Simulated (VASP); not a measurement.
Wanted: the native input for a VASP 6.6.1 run.

```
Task                   : relaxation of cell and atoms
Functional             : PBE
Potentials or basis    : VASP PAW PBE potentials, release 64 (Mg, Cd, S)
Cutoff                 : 600 eV
k mesh                 : 6 × 6 × 6
Occupations            : gaussian, width 0.1 eV
Spin                   : no spin polarisation
Dipole correction      : no
Further INCAR settings : ALGO = Normal; EDIFF = 1e-07; IBRION = 2; EDIFFG = -0.04; NSW = 90; ISIF = 3
```

The structure of MgCd2S3 lies in POSCAR:

```
MgCd2S3
1.0
   -2.0002748900      2.0002748900      8.4864476400
    2.0002748900     -2.0002748900      8.4864476400
    2.0002748900      2.0002748900     -8.4864476400
Mg Cd S
1 2 3
Direct
    0.0000000000      0.0000000000      0.0000000000
    0.3333333300      0.3333333300      0.0000000000
    0.6666666700      0.6666666700      0.0000000000
    0.2500000000      0.7500000000      0.5000000000
    0.5833333300      0.0833333300      0.5000000000
    0.9166666700      0.4166666700      0.5000000000
```

One way to write it, as run:

INCAR

```
ALGO     = Normal         # electronic algorithm
EDIFF    = 1E-7           # SCF threshold, eV
EDIFFG   = -0.04          # ionic threshold
ENCUT    = 600            # plane-wave cutoff, eV
GGA      = PE             # functional
IBRION   = 2              # ionic algorithm
ISIF     = 3              # what is computed and relaxed
ISMEAR   = 0              # smearing method
LASPH    = True           # aspherical terms in the spheres
LCHARG   = False          # write CHGCAR
LREAL    = False          # projectors in reciprocal space
LWAVE    = False          # write WAVECAR
NELM     = 60             # most SCF steps
NSW      = 90             # ionic steps
PREC     = Accurate       # precision mode
SIGMA    = 0.1            # smearing width, eV
```

KPOINTS

```
k-points
0
Gamma
  6 6 6
```

Potentials or basis: VASP PAW PBE potentials, release 64 (Mg, Cd, S).

Command:

```bash
$ cat potpaw_PBE.64/Mg/POTCAR potpaw_PBE.64/Cd/POTCAR potpaw_PBE.64/S/POTCAR > POTCAR
$ mpirun -np 1 vasp_std > vasp.out
```

It gave:

- Relaxed volume: 25.15 Å³/atom
- Relaxed cell: a = 9.249 Å, b = 9.249 Å, c = 9.249 Å, α = 154.09°, β = 154.09°, γ = 36.97°
- Space group after relaxing (to 0.1 Å): I-4m2 (No. 119)
- Energy gained by relaxing: 66.9 meV/atom
- Ionic steps: 7
- Pressure after relaxing: -0.2 GPa
- Largest force after relaxing: 0.038 eV/Å
- Band gap on the k mesh: 1.64 eV

Wall time 32 min on 1 thread of Intel(R) Xeon(R) 6975P-C (Granite Rapids) (shared host), peak memory 0.91 GiB.
